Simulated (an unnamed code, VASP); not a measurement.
One calculation of GaN, two programs

```
Ga N
1.0
     0.00000    2.18147    2.18147
     2.24894   -0.06747    2.24894
     2.24894    2.24894   -0.06747
Ga N
1 1
Direct
  0.00000 0.00000 0.00000
  0.75000 0.75000 0.75000
```

Change from the starting cell: strain -0.0600 x Voigt [0, 0, 0, 1, 0, 0], atoms carried along.

Alike in both runs: task single point; functional r2SCAN; k mesh 10 × 10 × 10; occupations gaussian, width 0.05 eV; no spin polarisation.

|  | VASP | unnamed code |
| --- | --- | --- |
| version | VASP 6.6.1 | unnamed code |
| potentials or method | VASP PAW PBE potentials, release 64 (Ga_d, N_h) | scalar-relativistic, plane waves, PAW |
| plane-wave cutoff (eV) | 1460 | 500 |
| valence electrons in the cell | 18 | 18 |

The unnamed code gave:

```
gap on the k mesh at the Fermi level (eV)                     : 1.98
least direct gap on the mesh (eV)                             : 1.98
pressure (GPa)                                                : 1.0
traceless stress, the component that is largest in VASP (GPa) : 12.08
rms of the force components (eV/Å)                            : 0.296
```

Q: What did VASP give for the same quantities?

A: gap on the k mesh at the Fermi level (eV): 1.96; least direct gap on the mesh (eV): 1.96; pressure (GPa): 1.9; traceless stress, the component that is largest in VASP (GPa): 12.23; rms of the force components (eV/Å): 0.308.

VASP's potentials were made for PBE, not for r2SCAN. Atom by atom the forces differ by 0.013 eV/Å (rms over components). With one functional, cell and mesh, what is left measures potentials, basis and numerics.

Cost of the runs:

|  | VASP | unnamed code |
| --- | --- | --- |
| wall time | not given | 12 s |
| run on | 1 core | 1 thread |
| processor | Intel Xeon 6975P-C (Granite Rapids) | Intel Xeon Platinum 8259CL (Skylake/Cascade Lake) |
| launch command | `mpirun -np 1 vasp_std > vasp.out` | `dft run input.yaml --threads 1 --pin off --max-ram 2560MiB --backend cpu --events-out ev --progress --plain --runs-dir out` |

Each time is that of a single run on a shared host, so it is rough. A run may also have computed things that aren't shown. The unnamed code was a development build.
